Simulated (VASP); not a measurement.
A run of VASP 6.6.1 is set up as follows.

INCAR

```
SYSTEM = HfCrSe4
ALGO     = Normal         ! electronic algorithm
EDIFF    = 1E-6           ! SCF threshold, eV
ENCUT    = 520            ! plane-wave cutoff, eV
GGA      = PS             ! functional
ISIF     = 2              ! what is computed and relaxed
ISMEAR   = 1              ! smearing method
LASPH    = .True.         ! aspherical terms in the spheres
LCHARG   = .False.        ! write CHGCAR
LREAL    = .False.        ! projectors in reciprocal space
LWAVE    = .False.        ! write WAVECAR
NBANDS   = 32             ! bands
NELM     = 100            ! most SCF steps
PREC     = Accurate       ! precision mode
SIGMA    = 0.025          ! smearing width, eV
```

KPOINTS

```
k-points
0
Gamma
  3 5 3
  0 0 0
```

File POSCAR:

```
HfCrSe4
1.0
    6.0801940000      0.0000000000      0.0000000000
    0.0000000000      3.6570870000      0.0000000000
    0.0000000000      0.0000000000      6.1798690000
Se Cr Hf
4 1 1
Direct
    0.2500000000      0.0000000000      0.3300000000
    0.7500000000      0.0000000000      0.6700000000
    0.2500000000      0.5000000000      0.8300000000
    0.7500000000      0.5000000000      0.1700000000
    0.0000000000      0.0000000000      0.0000000000
    0.0000000000      0.5000000000      0.5000000000
```

Potentials or basis: VASP PAW PBE potentials, release 64 (Se, Cr_pv, Hf_pv).

Launch:

```bash
$ cat potpaw_PBE.64/Se/POTCAR potpaw_PBE.64/Cr_pv/POTCAR potpaw_PBE.64/Hf_pv/POTCAR > POTCAR
$ mpirun -np 1 vasp_std > vasp.out
```

(1) Predict the pressure.

(2) Estimate the band gap on the k mesh.

(3) What does it give for the largest force?

Results:

(1) -3.3 GPa.

(2) zero (band 23 reaches 3.73 eV, above the bottom of band 24 at 3.65 eV).

(3) 1.553 eV/Å.

Caveat: the PAW data sets were made with another functional, which shifts forces and pressure a little; spin-orbit coupling is left out, which moves the levels of the heavy elements; this functional lacks dispersion, which binds the layers, so the pressure and a relaxed spacing across them are unreliable; the run has no spin polarisation.

The PBEsol single point behind this (6 atoms in its input) took 82 s of wall time on one MPI rank of Intel Xeon Platinum 8375C (Ice Lake). The host was shared, so the time is rough.
